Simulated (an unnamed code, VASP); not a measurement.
**Two plane-wave programs on TiAl3**

```
Ti Al
1.0
     3.94834    0.00000    0.22209
     0.00000    3.94834    0.00000
     0.22209    0.00000    3.94834
Ti Al
1 3
Direct
  0.00000 0.00000 0.00000
  0.50000 0.50000 0.00000
  0.50000 0.00000 0.50000
  0.00000 0.50000 0.50000
```

Change from the starting cell: strain +0.1125 x Voigt [0, 0, 0, 0, 1, 0], atoms carried along.

Alike in both runs: task single point; functional PBEsol; k mesh 12 × 12 × 12; occupations gaussian, width 0.15 eV; no spin polarisation.

```csv
,VASP,unnamed code
version,VASP 6.6.1,unnamed code
potentials or method,"VASP PAW PBE potentials, release 64 (Ti_sv, Al)","scalar-relativistic, plane waves, PAW"
plane-wave cutoff (eV),520,420
valence electrons in the cell,21,21
```

The unnamed code gave:

| Quantity | Value |
| --- | --- |
| gap on the k mesh at the Fermi level (eV) | none |
| pressure (GPa) | 2.0 |
| traceless stress, the component that is largest in VASP (GPa) | -9.49 |

**Question.** Which values does VASP return?

**Answer.** gap on the k mesh at the Fermi level (eV): none; pressure (GPa): 2.1; traceless stress, the component that is largest in VASP (GPa): -9.54.

VASP's potentials were made for PBE, not for PBEsol. A gap of «none» marks a metal or a gap that the smearing closes.

How long it took:

- unnamed code: 7.3 s of wall time on 1 thread of an Intel Xeon 6975P-C (Granite Rapids), started by `dft run input.yaml --threads 1 --pin off --max-ram 2560MiB --backend cpu --events-out ev --progress --plain --runs-dir out`.

Each time is that of a single run on a host shared with other jobs, which can slow it. A time includes anything else that the run computed. The unnamed code was a development build. These times show the scale of the cost.
